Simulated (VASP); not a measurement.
# NaAl5O2 (P-3m1) in VASP: a series of runs

The runs below take NaAl5O2 through single point, with PBE.

All numbers are computed with VASP 6.6.1; they aren't measurements. Logs are shortened: lines on timing, memory, paths and dates and some standing lists are left out, and cuts for length are marked.

### Step 1. The cell of the first run

The structure is trigonal, space group P-3m1 (No. 164). The conventional cell has a = 2.890 Å, b = 2.890 Å, c = 14.734 Å, α = 90.00°, β = 90.00°, γ = 120.00°. Na (site symmetry -3m) has 6 O at 2.36 Å and 6 Na at 2.89 Å within 3.1 Å. Al (site symmetry 3m) has 3 O at 1.98 Å within 2.6 Å. Within 3.7 Å of Al (site symmetry 3m) lie 12 Al at 2.84 to 2.89 Å and 1 O at 3.36 Å. Within 3.8 Å of Al (site symmetry -3m) lie 12 Al at 2.87 to 2.89 Å. O (site symmetry 3m) has 3 Al at 1.98 Å and 3 Na at 2.36 Å within 2.6 Å.

### Step 2. Single point, PBE

Contents of INCAR:

```
SYSTEM = NaAl5O2
PREC = Accurate ; ENCUT = 520
EDIFF = 1E-6 ; ISMEAR = 0
SIGMA = 0.2 ; LREAL = .FALSE.
LASPH = .TRUE. ; NELM = 60
ALGO = Normal ; ISIF = 2
LWAVE = .FALSE. ; LCHARG = .TRUE.
GGA = PE ; LELF = .TRUE.
LVHAR = .TRUE. ; NBANDS = 27
```

Contents of KPOINTS:

```
regular mesh
0
G
  6 6 2
  0 0 0
```

Contents of POSCAR:

```
NaAl5O2
1.0
    2.8896989934      0.0000000000      0.0000000000
   -1.4448494967      2.5025527376      0.0000000000
    0.0000000000      0.0000000000     14.7336663747
Na Al O
1 5 2
Direct
    0.0000000000      0.0000000000      0.0000000000
    0.6666666667      0.3333333333      0.1851882090
    0.3333333333      0.6666666667      0.8148117910
    0.3333333333      0.6666666667      0.3414058829
    0.0000000000      0.0000000000      0.5000000000
    0.6666666667      0.3333333333      0.6585941171
    0.3333333333      0.6666666667      0.1130735935
    0.6666666667      0.3333333333      0.8869264065
```

Potentials or basis: VASP PAW PBE potentials, release 64 (Na_pv, Al, O).

Launch:

```console
$ cat potpaw_PBE.64/Na_pv/POTCAR potpaw_PBE.64/Al/POTCAR potpaw_PBE.64/O/POTCAR > POTCAR
$ mpirun -np 1 vasp_std > vasp.out
```

OUTCAR:

```text
SYSTEM = NaAl5O2
   PREC = Accurate
   ENCUT = 520
   EDIFF = 1E-6
   ISMEAR = 0
   LREAL = .FALSE.
   LASPH = .TRUE.
   NELM = 60
   ISIF = 2
   GGA = PE

 ion  position               nearest neighbor table
   1  0.000  0.000  0.000-   7 2.36   8 2.36   8 2.36   7 2.36   8 2.36   7 2.36
   2  0.667  0.333  0.185-   7 1.98   7 1.98   7 1.98   4 2.84   4 2.84   4 2.84
   3  0.333  0.667  0.815-   8 1.98   8 1.98   8 1.98   6 2.84   6 2.84   6 2.84
   4  0.333  0.667  0.341-   2 2.84   2 2.84   2 2.84   5 2.87   5 2.87   5 2.87
   5  0.000  0.000  0.500-   4 2.87   6 2.87   6 2.87   4 2.87   6 2.87   4 2.87
   6  0.667  0.333  0.659-   3 2.84   3 2.84   3 2.84   5 2.87   5 2.87   5 2.87
   7  0.333  0.667  0.113-   2 1.98   2 1.98   2 1.98   1 2.36   1 2.36   1 2.36
   8  0.667  0.333  0.887-   3 1.98   3 1.98   3 1.98   1 2.36   1 2.36   1 2.36

  LATTYP: Found a hexagonal cell.
 ALAT       =     2.8896989934
 C/A-ratio  =     5.0986855061

  Lattice vectors:

 A1 = (   2.8896989934,   0.0000000000,   0.0000000000)
 A2 = (  -1.4448494967,   2.5025527376,   0.0000000000)
 A3 = (   0.0000000000,   0.0000000000,  14.7336663747)

Analysis of symmetry for initial positions (statically):
=====================================================================
 Subroutine PRICEL returns:
 Original cell was already a primitive cell.

 Routine SETGRP: Setting up the symmetry group for a
 hexagonal supercell.

 Subroutine GETGRP returns: Found 12 space group operations
 (whereof 12 operations were pure point group operations)
 out of a pool of 24 trial point group operations.

The static configuration has the point symmetry D_3d.

Analysis of symmetry for dynamics (positions and initial velocities):
=====================================================================
 Subroutine PRICEL returns:
 Original cell was already a primitive cell.

 Routine SETGRP: Setting up the symmetry group for a
 hexagonal supercell.

 Subroutine GETGRP returns: Found 12 space group operations
 (whereof 12 operations were pure point group operations)
 out of a pool of 24 trial point group operations.

The dynamic configuration has the point symmetry D_3d.

 Subroutine INISYM returns: Found 12 space group operations
 (whereof 12 operations are pure point group operations),
 and found     1 'primitive' translations

----------------------------------------------------------------------------------------

                                     Primitive cell

  volume of cell :     106.5483

  direct lattice vectors                    reciprocal lattice vectors
     2.889698993  0.000000000  0.000000000     0.346056805  0.199795989  0.000000000
    -1.444849497  2.502552738  0.000000000     0.000000000  0.399591979  0.000000000
     0.000000000  0.000000000 14.733666375     0.000000000  0.000000000  0.067871769

  length of vectors
     2.889698993  2.889698993 14.733666375     0.399591979  0.399591979  0.067871769

  position of ions in fractional coordinates (direct lattice)
     0.000000000  0.000000000  0.000000000
     0.666666667  0.333333333  0.185188209
     0.333333333  0.666666667  0.814811791
     0.333333333  0.666666667  0.341405883
     0.000000000  0.000000000  0.500000000
     0.666666667  0.333333333  0.658594117
     0.333333333  0.666666667  0.113073593
     0.666666667  0.333333333  0.886926407

  ion indices of the primitive-cell ions
   primitive index   ion index
                 1           1
                 2           2
                 3           3
                 4           4
                 5           5
                 6           6
                 7           7
                 8           8

----------------------------------------------------------------------------------------

 KPOINTS: regular mesh

Automatic generation of k-mesh.
 Grid dimensions read from file:
 generate k-points for:    6    6    2

 Generating k-lattice:

  Cartesian coordinates                     Fractional coordinates (reciprocal lattice)
     0.057676134  0.033299332  0.000000000     0.166666667  0.000000000  0.000000000
     0.000000000  0.066598663  0.000000000     0.000000000  0.166666667  0.000000000
     0.000000000  0.000000000  0.033935884     0.000000000  0.000000000  0.500000000

  Length of vectors
     0.066598663  0.066598663  0.033935884

  Shift w.r.t. Gamma in fractional coordinates (k-lattice)
     0.000000000  0.000000000  0.000000000

 Subroutine IBZKPT returns following result:
 ===========================================

 Found     14 irreducible k-points:

 Following reciprocal coordinates:
            Coordinates               Weight
  0.000000  0.000000  0.000000      1.000000
  0.166667 -0.000000  0.000000      6.000000
  0.333333  0.000000  0.000000      6.000000
  0.500000 -0.000000  0.000000      3.000000
  0.166667  0.166667  0.000000      6.000000
  0.333333  0.166667  0.000000     12.000000
  0.333333  0.333333  0.000000      2.000000
  0.000000  0.000000  0.500000      1.000000
  0.166667 -0.000000  0.500000      6.000000
  0.333333  0.000000  0.500000      6.000000
  0.500000 -0.000000  0.500000      3.000000
  0.166667  0.166667  0.500000      6.000000
  0.333333  0.166667  0.500000     12.000000
  0.333333  0.333333  0.500000      2.000000
   k-points           NKPTS =     14   k-points in BZ     NKDIM =     14   number of bands    NBANDS=     27
   number of dos      NEDOS =    301   number of ions     NIONS =      8
   total plane-waves  NPLWV =  64512
   dimension x,y,z NGX =    24 NGY =   24 NGZ =  112
   dimension x,y,z NGXF=    48 NGYF=   48 NGZF=  224
   ions per type =               1   5   2
   NGX,Y,Z   is equivalent  to a cutoff of  13.81, 13.81, 12.64 a.u.
   NGXF,Y,Z  is equivalent  to a cutoff of  27.61, 27.61, 25.27 a.u.
 SYSTEM =  NaAl5O2
   PREC   = accura    normal or accurate (medium, high low for compatibility)
   ISTART =      0    job   : 0-new  1-cont  2-samecut
   ICHARG =      2    charge: 1-file 2-atom 10-const
   ISPIN  =      1    spin polarized calculation?
   LNONCOLLINEAR =      F non collinear calculations
   LSORBIT =      F    spin-orbit coupling
   LASPH  =      T    aspherical Exc in radial PAW
   ENCUT  =  520.0 eV  38.22 Ry    6.18 a.u.   5.37  5.37 27.39*2*pi/ulx,y,z
   NELM   =     60;   NELMIN=  2; NELMDL= -5     # of ELM steps
   EDIFF  = 0.1E-05   stopping-criterion for ELM
   LREAL  =      F    real-space projection
   EDIFFG = 0.1E-04   stopping-criterion for IOM
   NSW    =      0    number of steps for IOM
   IBRION =     -1    ionic relax: 0-MD 1-quasi-New 2-CG
   NFREE  =      0    steps in history (QN), initial steepest desc. (CG)
   ISIF   =      2    stress and relaxation
   ISYM   =      2    0-nonsym 1-usesym 2-fastsym
   POTIM  = 0.5000    time-step for ionic-motion
   TEBEG  =    0.0;   TEEND  =   0.0 temperature during run
   PSTRESS=    0.0 pullay stress
   NELECT =      34.0000    total number of electrons
   NUPDOWN=      -1.0000    fix difference up-down
   EMIN   =  10.00;   EMAX   =-10.00  energy-range for DOS
   EFERMI =   0.00;   METHOD = LEGACY
   ISMEAR =     0;   SIGMA  =   0.20  broadening in eV -4-tet -1-fermi 0-gaus
   EFERMI_NEDOS =   21; number of points for ismear=-14 and -15
   IALGO  =     38    algorithm
   IMIX   =      4    mixing-type and parameters
     AMIX     =   0.40;   BMIX     =  1.00
     AMIX_MAG =   1.60;   BMIX_MAG =  1.00
  volume/ion in A,a.u.               =      13.32        89.88
  Fermi-wavevector in a.u.,A,eV,Ry     =   1.118714  2.114062 17.027964  1.251520
  Thomas-Fermi vector in A             =   2.255347
   LORBIT       =      0    0 simple, 1 ext, 2 COOP (PROOUT), +10 PAW based schemes
   GGA     = PE    functional components
   LHFCALC =     F    Hartree Fock is set to
   AEXX    =    0.0000 exact exchange contribution
   IVDW    =     0    specifies the selected vdW correction
   LEPSILON=     F    determine dielectric tensor
   LRPA    =     F    only Hartree local field effects (RPA)
 non-spin polarized calculation
 Gauss-broadening in eV      SIGMA  =   0.20
  energy-cutoff  :      520.00
  volume of cell :      106.55
 maximum number of plane-waves:      2934
 NGX is ok and might be reduce to    24
   NGX = 11   NGY = 11   NGZ = 55

 number of electron      33.9999991 magnetization

 Free energy of the ion-electron system (eV)
  ---------------------------------------------------
  ext. energy  EPLUGINS =         0.00000000
  ---------------------------------------------------
  free energy    TOTEN  =       -38.56278536 eV

  energy without entropy =      -38.49557165  energy(sigma->0) =      -38.52917850

 E-fermi :   7.8507     XC(G=0): -10.3994

 val. band max:        7.8442567911   @ k =   0.3333   0.0000   0.0000
 cond. band min:       7.8559578981   @ k =   0.3333   0.0000   0.5000
 fundamental gap:      0.0117011070
 Fermi energy:         7.8507284923

 k-point     1 :       0.0000    0.0000    0.0000
  band No.  band energies     occupation
      1     -17.4703      2.00000
      2     -17.2972      2.00000
      3     -17.2972      2.00000
      4     -13.4697      2.00000
      5     -13.2461      2.00000
      6      -2.8309      2.00000
[... 19 lines left out ...]
     26      18.3599      0.00000
     27      18.7071      0.00000

 k-point     2 :       0.1667   -0.0000    0.0000
  band No.  band energies     occupation
      1     -17.4318      2.00000
      2     -17.3882      2.00000
      3     -17.3142      2.00000
      4     -13.2120      2.00000
      5     -13.0496      2.00000
      6      -2.1996      2.00000
[... 352 lines left out ...]
 k-point    14 :       0.3333    0.3333    0.5000
  band No.  band energies     occupation
      1     -17.5296      2.00000
      2     -17.5296      2.00000
      3     -17.3047      2.00000
      4     -12.2115      2.00000
      5     -12.2115      2.00000
      6       0.0946      2.00000
[... 19 lines left out ...]
     26      12.4083      0.00000
     27      13.6325      0.00000

------------------------ aborting loop because EDIFF is reached ----------------------------------------

  FORCE on cell =-STRESS in cart. coord.  units (eV):
  Direction    XX          YY          ZZ          XY          YZ          ZX
  --------------------------------------------------------------------------------------
  -------------------------------------------------------------------------------------
  Total        0.0927908      0.0927908      0.2390168      0.0000000      0.0000000     -0.0000000
  in kB        1.3953045      1.3953045      3.5941180      0.0000000      0.0000000     -0.0000000
  external PRESSURE =       2.1282423 kB  Pullay stress =       0.0000000 kB

 VOLUME and BASIS-vectors are now :
 -----------------------------------------------------------------------------
  energy-cutoff  :      520.00
  volume of cell :      106.55
      direct lattice vectors                 reciprocal lattice vectors
     2.889698993  0.000000000  0.000000000     0.346056805  0.199795989  0.000000000
    -1.444849497  2.502552738  0.000000000     0.000000000  0.399591979  0.000000000
     0.000000000  0.000000000 14.733666375     0.000000000  0.000000000  0.067871769

 POSITION                                       TOTAL-FORCE (eV/Angst)
 -----------------------------------------------------------------------------------
      0.00000      0.00000      0.00000         0.000000      0.000000      0.000000
      1.44485      0.83418      2.72850         0.000000     -0.000000     -0.014202
     -0.00000      1.66837     12.00517         0.000000      0.000000      0.014202
     -0.00000      1.66837      5.03016         0.000000      0.000000     -0.022199
      0.00000      0.00000      7.36683         0.000000      0.000000      0.000000
      1.44485      0.83418      9.70351         0.000000      0.000000      0.022199
     -0.00000      1.66837      1.66599        -0.000000      0.000000      0.079756
      1.44485      0.83418     13.06768         0.000000     -0.000000     -0.079756
 -----------------------------------------------------------------------------------
    total drift:                                0.000000     -0.000000     -0.000000

  FREE ENERGIE OF THE ION-ELECTRON SYSTEM (eV)
  ---------------------------------------------------
  free  energy   TOTEN  =       -38.5627853551 eV

  energy  without entropy=      -38.4955716464  energy(sigma->0) =      -38.52917850
```

It took 32 s on 1 thread of Intel Xeon 6975P-C (Granite Rapids), shared host; peak memory 0.24 GiB.

Results:

```
Free energy            : -38.5628 eV
Pressure               : 0.2 GPa
Largest force          : 0.080 eV/Å
Band gap on the k mesh : zero (band 17 reaches 9.82 eV, above the bottom of band 18 at 7.30 eV)
```

Forces on the atoms (eV/Å):
```
Na   0.000  0.000  0.000
Al   0.000  0.000 -0.014
Al   0.000  0.000  0.014
Al   0.000  0.000 -0.022
Al   0.000  0.000  0.000
Al   0.000  0.000  0.022
O    0.000  0.000  0.080
O    0.000  0.000 -0.080
```

Levels at points of the mesh, in eV from the Fermi level:
| k point | band 15 | band 16 | band 17 | band 18 | band 19 | band 20 |
| --- | --- | --- | --- | --- | --- | --- |
| (0.00, 0.00, 0.00) | -4.33 | -2.42 | 0.59 | 1.50 | 3.99 | 4.80 |
| (0.50, 0.00, 0.00) | -3.62 | -2.20 | -1.99 | -0.55 | 0.06 | 2.03 |
| (0.00, 0.00, 0.50) | -4.50 | -1.92 | -0.17 | 2.52 | 3.10 | 5.48 |
| (0.50, 0.00, 0.50) | -3.59 | -2.21 | -2.05 | -0.49 | 0.10 | 1.92 |

Caveat: the k points lie up to 0.42 Å⁻¹ apart.

### Step 3. Single point, PBE

Contents of INCAR:

```
PREC     = Accurate       # precision mode
ENCUT    = 520            # plane-wave cutoff, eV
EDIFF    = 1E-6           # SCF threshold, eV
ISMEAR   = 0              # smearing method
SIGMA    = 0.2            # smearing width, eV
LREAL    = Auto         
LASPH    = True           # aspherical terms in the spheres
NELM     = 80             # most SCF steps
ALGO     = Normal         # electronic algorithm
ISIF     = 2              # what is computed and relaxed
LWAVE    = False          # write WAVECAR
LCHARG   = False          # write CHGCAR
GGA      = PE             # functional
NBANDS   = 48             # bands
```

Contents of KPOINTS:

```
regular mesh
0
Gamma
  6 6 1
```

Contents of POSCAR:

```
NaAl5O2
1.0
    2.8932774258      0.0000000000      0.0000000000
   -1.4466387129      2.5056517509      0.0000000000
    0.0000000000      0.0000000000     29.2818223223
Na Al O
2 10 4
Direct
    0.6666666667      0.3333333333      0.0914455812
    0.3333333333      0.6666666667      0.9085544188
    0.3333333333      0.6666666667      0.1850721868
    0.0000000000      0.0000000000      0.0000000000
    0.6666666667      0.3333333333      0.8149278132
    0.0000000000      0.0000000000      0.2621393761
    0.0000000000      0.0000000000      0.7378606239
    0.6666666667      0.3333333333      0.5798323455
    0.0000000000      0.0000000000      0.5000000000
    0.3333333333      0.6666666667      0.4201676545
    0.6666666667      0.3333333333      0.3413671943
    0.3333333333      0.6666666667      0.6586328057
    0.0000000000      0.0000000000      0.1490282192
    0.3333333333      0.6666666667      0.0345884575
    0.6666666667      0.3333333333      0.9654115425
    0.0000000000      0.0000000000      0.8509717808
```

Potentials or basis: VASP PAW PBE potentials, release 64 (Na_pv, Al, O).

Launch:

```console
$ cat potpaw_PBE.64/Na_pv/POTCAR potpaw_PBE.64/Al/POTCAR potpaw_PBE.64/O/POTCAR > POTCAR
$ mpirun -np 1 vasp_std > vasp.out
```

Wall time 83 s (1 thread of Intel Xeon 6975P-C (Granite Rapids), shared host); peak memory 0.37 GiB.

Results (log left out):

| Item | Value |
| --- | --- |
| Free energy | -78.7957 eV |
| Pressure | 0.1 GPa |
| Largest force | 0.041 eV/Å |
| Band gap on the k mesh | zero (band 34 reaches 10.02 eV, above the bottom of band 35 at 6.47 eV) |

Forces in eV/Å, atoms in the order of the input:
```
Na   0.000  0.000  0.041
Na   0.000  0.000 -0.041
Al   0.000  0.000  0.011
Al   0.000  0.000  0.000
Al   0.000  0.000 -0.011
Al   0.000  0.000 -0.007
Al   0.000  0.000  0.007
Al   0.000  0.000 -0.017
Al   0.000  0.000  0.000
Al   0.000  0.000  0.017
Al   0.000  0.000 -0.013
Al   0.000  0.000  0.013
O    0.000  0.000 -0.025
O    0.000  0.000 -0.019
O    0.000  0.000  0.019
O    0.000  0.000  0.025
```

Levels at points of the mesh, in eV from the Fermi level:
```tsv
k point	band 30	band 31	band 32	band 33	band 34	band 35	band 36	band 37	band 38	band 39
(0.00, 0.00, 0.00)	-4.34	-3.16	-1.64	-0.31	1.08	1.21	2.64	2.98	3.88	4.90
(0.50, 0.00, 0.00)	-3.75	-3.32	-2.82	-2.09	-1.90	-1.07	-0.81	0.09	0.40	1.70
```

Caveat: the k points lie up to 0.42 Å⁻¹ apart.

### Step 4. Single point, PBE

Contents of INCAR:

```
ALGO = Normal ; EDIFF = 1E-6
ENCUT = 520 ; GGA = PE
ISIF = 2 ; ISMEAR = 0
LASPH = True ; LCHARG = True
LELF = True ; LREAL = Auto
LVHAR = True ; LWAVE = False
NBANDS = 48 ; NELM = 100
PREC = Accurate ; SIGMA = 0.1
```

Contents of KPOINTS:

```
k-points
0
Gamma
  12 12 1
```

Contents of POSCAR:

```
NaAl5O2
1.0
    2.8984699848      0.0000000000      0.0000000000
   -1.4492349924      2.5101486389      0.0000000000
    0.0000000000      0.0000000000     29.1303685557
Na Al O
2 10 4
Direct
    0.6666666667      0.3333333333      0.0920224779
    0.3333333333      0.6666666667      0.9079775221
    0.3333333333      0.6666666667      0.1859592953
    0.0000000000      0.0000000000      0.0000000000
    0.6666666667      0.3333333333      0.8140407047
    0.0000000000      0.0000000000      0.2643067323
    0.0000000000      0.0000000000      0.7356932677
    0.6666666667      0.3333333333      0.5786109836
    0.0000000000      0.0000000000      0.5000000000
    0.3333333333      0.6666666667      0.4213890164
    0.6666666667      0.3333333333      0.3420529962
    0.3333333333      0.6666666667      0.6579470038
    0.0000000000      0.0000000000      0.1496673183
    0.3333333333      0.6666666667      0.0347380490
    0.6666666667      0.3333333333      0.9652619510
    0.0000000000      0.0000000000      0.8503326817
```

Launch:

```console
$ cat potpaw_PBE.64/Na_pv/POTCAR potpaw_PBE.64/Al/POTCAR potpaw_PBE.64/O/POTCAR > POTCAR
$ mpirun -np 1 vasp_std > vasp.out
```

Wall time 2.9 min (1 thread of Intel Xeon 6975P-C (Granite Rapids), shared host); peak memory 0.43 GiB.

Results (log left out):

```yaml
Free_energy: -78.5658 eV
Pressure: 0.0 GPa
Largest_force: 0.014 eV/Å
Band_gap_on_the_k_mesh: zero (band 34 reaches 10.40 eV, above the bottom of band 35 at 6.52 eV)
```

Forces in eV/Å, atoms in the order of the input:
```
Na   0.000  0.000  0.005
Na   0.000  0.000 -0.005
Al   0.000  0.000 -0.004
Al   0.000  0.000  0.000
Al   0.000  0.000  0.004
Al   0.000  0.000  0.005
Al   0.000  0.000 -0.005
Al   0.000  0.000  0.001
Al   0.000  0.000  0.000
Al   0.000  0.000 -0.001
Al   0.000  0.000  0.000
Al   0.000  0.000  0.000
O    0.000  0.000  0.014
O    0.000  0.000 -0.012
O    0.000  0.000  0.012
O    0.000  0.000 -0.014
```

Levels at points of the mesh, in eV from the Fermi level:
| k point | band 31 | band 32 | band 33 | band 34 | band 35 | band 36 | band 37 | band 38 |
| --- | --- | --- | --- | --- | --- | --- | --- | --- |
| (0.00, 0.00, 0.00) | -2.97 | -1.48 | -0.18 | 1.18 | 1.27 | 2.73 | 3.06 | 3.96 |
| (0.50, 0.00, 0.00) | -3.21 | -2.73 | -2.01 | -1.82 | -0.99 | -0.69 | 0.17 | 0.50 |

### Step 5. The runs side by side

```csv
cell,k mesh,smearing,gap on the mesh (eV),pressure (GPa),largest force (eV/Å)
"a = 2.890, b = 2.890, c = 14.734 Å, angles 90.0, 90.0, 120.0°, 8 atoms",6 × 6 × 2,gaussian 0.2 eV,none,0.2,0.08
"a = 2.893, b = 2.893, c = 29.282 Å, angles 90.0, 90.0, 120.0°, 16 atoms",6 × 6 × 1,gaussian 0.2 eV,none,0.1,0.04
"a = 2.898, b = 2.898, c = 29.130 Å, angles 90.0, 90.0, 120.0°, 16 atoms",12 × 12 × 1,gaussian 0.1 eV,none,0.0,0.01
```

Alike in all rows: task single point; level PBE; potentials or basis VASP PAW PBE potentials, release 64 (Na_pv, Al, O); no spin polarisation; cutoff (eV) 520.

Caveats: some runs use coarse meshes.

Total energies depend on the potentials used, so only differences within one code and one set of settings carry meaning.
